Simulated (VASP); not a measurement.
Here is a VASP 6.6.1 calculation.

INCAR

```
PREC = Accurate ; ENCUT = 520
EDIFF = 1E-6 ; ISMEAR = 0
SIGMA = 0.02 ; LREAL = F
LASPH = T ; NELM = 120
ALGO = Normal ; ISIF = 2
LWAVE = F ; LCHARG = F
LDIPOL = T ; IDIPOL = 3
DIPOL = 0.5 0.5 0.500 ; GGA = PE
IVDW = 12 ; NBANDS = 11
GGA_COMPAT = F ; NELMDL = -8
```

The input KPOINTS:

```
Automatic mesh
0
Gamma
  12 12 1
```

POSCAR

```
AlN
1.0
    3.1213288537      0.0000000000      0.0000000000
   -1.5606644269      2.7031500809      0.0000000000
    0.0000000000      0.0000000000     28.0000000000
Al N
1 1
Direct
    0.3333333333      0.6666666667      0.5000000000
    0.6666666667      0.3333333333      0.5000000000
```

Potentials or basis: VASP PAW PBE potentials, release 64 (Al, N).

Launch:

```console
$ cat potpaw_PBE.64/Al/POTCAR potpaw_PBE.64/N/POTCAR > POTCAR
$ mpirun -np 1 vasp_std > vasp.out
```

Problem. Estimate the dispersion energy per atom.

Solution. -0.092 eV.

Problem. What does it give for the band gap on the k mesh?

Solution. 2.92 eV (least direct gap 3.63 eV).

Cost: the PBE+D3(BJ) single point behind this (2 atoms in its input) needed 68 s (wall time) on one MPI rank of Intel Xeon 8481C. The host was shared, so the time is rough.
